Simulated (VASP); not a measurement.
The system is CuSnO.

```
CELL_PARAMETERS angstrom
4.33695 0.00000 0.00000
-2.16847 3.75591 0.00000
0.00000 0.00000 4.08536
ATOMIC_POSITIONS crystal
Cu 0.66667 0.33333 0.00000
Sn 0.00000 0.00000 0.50000
O 0.66667 0.33333 0.50000
```

The cell was generated, and may not be a known phase.

| Property | Result |
| --- | --- |
| Program | VASP 6.6.1 |
| Task | relaxation of cell and atoms |
| Functional | PBE |
| Potentials or basis | VASP PAW PBE potentials, release 64 (Cu, Sn_d, O) |
| Cutoff | 600 eV |
| k mesh | 6 × 6 × 4 |
| Occupations | gaussian, width 0.1 eV |
| Spin | collinear spin |
| Starting moments | [1.0, 0.0, 0.0] μB |

At the start: pressure -6.8 GPa; volume 22.18 Å³/atom.

Problem. How do energy, volume and symmetry change on relaxing?

Solution. Over 6 steps the energy falls by 83.1 meV/atom and the volume is 20.04 Å³/atom (-9.7 %); space group P-6m2 (No. 187, to 0.1 Å) before and after; moment 0.00 μB per cell.

Step by step:
```tsv
step	energy change (eV)	largest force (eV/Å)	pressure (GPa)	volume (Å³)
1	0.0000	0.0000	-6.82	66.55
2	-0.2327	0.0000	2.59	57.79
3	-0.2452	0.0000	0.40	59.18
4	-0.2451	0.0000	0.21	59.32
5	-0.2479	0.0000	0.10	59.65
6	-0.2492	0.0000	0.00	60.11
```

Final structure:
```
Cu Sn O
1.0
     4.28947    0.00000    0.00000
    -2.14474    3.71479    0.00000
     0.00000    0.00000    3.77218
Cu Sn O
1 1 1
Direct
  0.66667 0.33333 0.00000
  0.00000 0.00000 0.50000
  0.66667 0.33333 0.50000
```

Caveat: the k points lie up to 0.42 Å⁻¹ apart in the final cell.

Time and hardware: the PBE cell relaxation behind this (3 atoms in its input) took 8.1 min (wall time) on one MPI rank of virtual AMD Turin. The command was `mpirun -np 1 vasp_std > vasp.out`. The host was shared, so the time is rough.
